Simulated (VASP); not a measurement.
Ta: relaxation of cell and atoms with PBE

Crystal: Ta.

```
Ta
1.0
     2.90029    0.00000    0.00000
    -1.45015    2.51173    0.00000
     0.00000    0.00000    7.71379
Ta
3
Direct
  0.00000 0.00000 0.00000
  0.33333 0.66667 0.33333
  0.66667 0.33333 0.66667
```

- Program: VASP 6.6.1
- Task: relaxation of cell and atoms
- Functional: PBE
- Potentials or basis: VASP PAW PBE potentials, release 64 (Ta_pv)
- Cutoff: 600 eV
- k mesh: 18 × 18 × 7
- Occupations: gaussian, width 0.1 eV
- Spin: no spin polarisation
- Dipole correction: no
- Further INCAR settings: ALGO = Fast; EDIFF = 1e-06; IBRION = 2; EDIFFG = -0.01; NSW = 65; ISIF = 3

```json
{"Relaxed volume": "18.83 Å³/atom", "Relaxed cell": "a = 2.985 Å, b = 2.985 Å, c = 7.320 Å, α = 90.00°, β = 90.00°, γ = 120.00°", "Space group after relaxing (to 0.1 Å)": "Fm-3m (No. 225)", "Energy gained by relaxing": "19.8 meV/atom", "Ionic steps": "13", "Pressure after relaxing": "0.0 GPa", "Band gap on the k mesh": "zero (an odd number of electrons rules out a gap without spin polarisation)"}
```

The path:
| step | energy change (eV) | largest force (eV/Å) | pressure (GPa) | volume (Å³) |
| --- | --- | --- | --- | --- |
| 1 | 0.0000 | 0.0000 | 0.85 | 56.19 |
| 2 | -0.0292 | 0.0000 | -1.80 | 56.99 |
| 3 | -0.0374 | 0.0000 | -3.47 | 57.55 |
| 4 | -0.0523 | 0.0000 | -2.24 | 57.17 |
| 5 | -0.0586 | 0.0000 | -0.91 | 56.76 |
| 6 | -0.0586 | 0.0000 | -0.78 | 56.72 |
| 7 | -0.0586 | 0.0000 | -0.84 | 56.74 |
| 8 | -0.0593 | 0.0000 | -0.38 | 56.60 |
| 9 | -0.0594 | 0.0000 | -0.09 | 56.52 |
| 10 | -0.0594 | 0.0000 | -0.06 | 56.51 |
| 11 | -0.0595 | 0.0000 | -0.04 | 56.50 |
| 12 | -0.0595 | 0.0000 | 0.11 | 56.47 |
| 13 | -0.0595 | 0.0000 | 0.03 | 56.49 |

Final structure:
```yaml
crystal:
  lattice:
    - [2.98492, 0.00000, 0.00000]
    - [-1.49246, 2.58501, 0.00000]
    - [0.00000, 0.00000, 7.32047]
  atoms:
    - { symbol: Ta, position: [0.00000, 0.00000, 0.00000] }
    - { symbol: Ta, position: [0.33333, 0.66667, 0.33333] }
    - { symbol: Ta, position: [0.66667, 0.33333, 0.66667] }
```

Levels at points of the mesh, in eV from the Fermi level:
```csv
k point,band 12,band 13,band 14,band 15,band 16,band 17,band 18,band 19,band 20
"(0.00, 0.00, 0.00)",-5.13,-0.56,-0.56,0.43,0.45,0.45,0.59,0.59,0.59
"(0.50, 0.00, 0.00)",-3.77,-3.33,-1.19,-1.19,-0.01,-0.01,1.17,1.17,2.87
```

Run time: 12 min on 1 thread of Intel(R) Xeon(R) 6975P-C (Granite Rapids) (shared host), peak memory 0.39 GiB.

Caveat: spin-orbit coupling is left out, which moves the levels of the heavy elements.
